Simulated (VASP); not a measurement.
CdAu2S2:

```
Cd S Au
1.0
     4.34241    0.00000    0.00000
     0.00000    4.34241    0.00000
     0.00000    0.00000    5.83495
Cd S Au
1 2 2
Direct
  0.00000 0.00000 0.00000
  0.50000 0.00000 0.50000
  0.00000 0.50000 0.50000
  0.50000 0.50000 0.70532
  0.50000 0.50000 0.29468
```

The cell was built from a structure type or drawn by symmetry, and may not be a known phase.

- Program: VASP 6.6.1
- Task: relaxation of cell and atoms
- Functional: PBE
- Potentials or basis: VASP PAW PBE potentials, release 64 (Cd, S, Au)
- Cutoff: 600 eV
- k mesh: 4 × 4 × 4
- Occupations: gaussian, width 0.1 eV
- Spin: no spin polarisation

At the start: pressure 10.7 GPa; volume 22.01 Å³/atom.

Q: How do energy, volume and symmetry change on relaxing?

A: Over 27 steps the energy falls by 577.8 meV/atom and the volume is 19.59 Å³/atom (-11.0 %); space group P4/mmm (No. 123, to 0.1 Å) before and after.

Step by step:
| step | energy change (eV) | largest force (eV/Å) | pressure (GPa) | volume (Å³) |
| --- | --- | --- | --- | --- |
| 1 | 0.0000 | 6.4966 | 10.70 | 110.03 |
| 2 | -0.7696 | 0.0148 | -9.19 | 135.04 |
| 3 | -1.2232 | 1.0150 | -4.58 | 122.52 |
| 4 | -1.2237 | 1.0545 | -4.40 | 122.26 |
| 5 | -1.5851 | 1.3043 | -2.84 | 113.72 |
| 6 | -1.5417 | 0.5094 | 15.18 | 90.48 |
| 7 | -1.8239 | 1.5515 | 0.32 | 105.63 |
| 8 | -1.8680 | 1.0160 | 7.55 | 96.03 |
| 9 | -1.9066 | 1.4662 | 3.61 | 100.33 |
| 10 | -2.0725 | 0.1901 | 3.54 | 99.32 |
| 11 | -2.0823 | 0.2354 | 3.75 | 99.05 |
| 12 | -2.3192 | 0.5590 | 0.10 | 102.12 |
| 13 | -2.4494 | 1.2635 | -4.18 | 107.88 |
| 14 | -2.6772 | 0.5377 | -4.44 | 106.36 |
| 15 | -2.7946 | 0.1199 | -4.04 | 104.42 |
| 16 | -2.8166 | 0.0729 | -3.66 | 103.62 |
| 17 | -2.8520 | 0.0447 | -2.55 | 101.88 |
| 18 | -2.7849 | 0.2941 | 1.45 | 97.90 |
| 19 | -2.8623 | 0.0843 | -2.14 | 101.32 |
| 20 | -2.8622 | 0.1663 | -0.60 | 99.67 |
| 21 | -2.8682 | 0.1112 | -1.79 | 100.88 |
| 22 | -2.8702 | 0.1283 | -1.53 | 100.58 |
| 23 | -2.8834 | 0.2008 | -0.13 | 98.64 |
| 24 | -2.8837 | 0.2146 | 0.10 | 98.31 |
| 25 | -2.8868 | 0.1349 | 0.07 | 98.17 |
| 26 | -2.8888 | 0.0452 | 0.03 | 98.01 |
| 27 | -2.8890 | 0.0021 | 0.02 | 97.93 |

Final structure:
```
CELL_PARAMETERS angstrom
3.60114 0.00000 0.00000
0.00000 3.60114 0.00000
0.00000 0.00000 7.55168
ATOMIC_POSITIONS crystal
Cd 0.00000 0.00000 0.00000
S 0.50000 0.00000 0.50000
S 0.00000 0.50000 0.50000
Au 0.50000 0.50000 0.81320
Au 0.50000 0.50000 0.18680
```

Caveat: the k points lie up to 0.44 Å⁻¹ apart in the final cell, too coarse for converged energies and pressures of a metal; a cell axis changed by over 15 % at a fixed basis, so the end point is rough.

Run time: the PBE cell relaxation behind this (5 atoms in its input) took 9.9 min of wall time on one MPI rank of Intel Xeon Platinum 8559C (Emerald Rapids). Launch command: `mpirun -np 1 vasp_std > vasp.out`. The host was shared, so the time is rough.
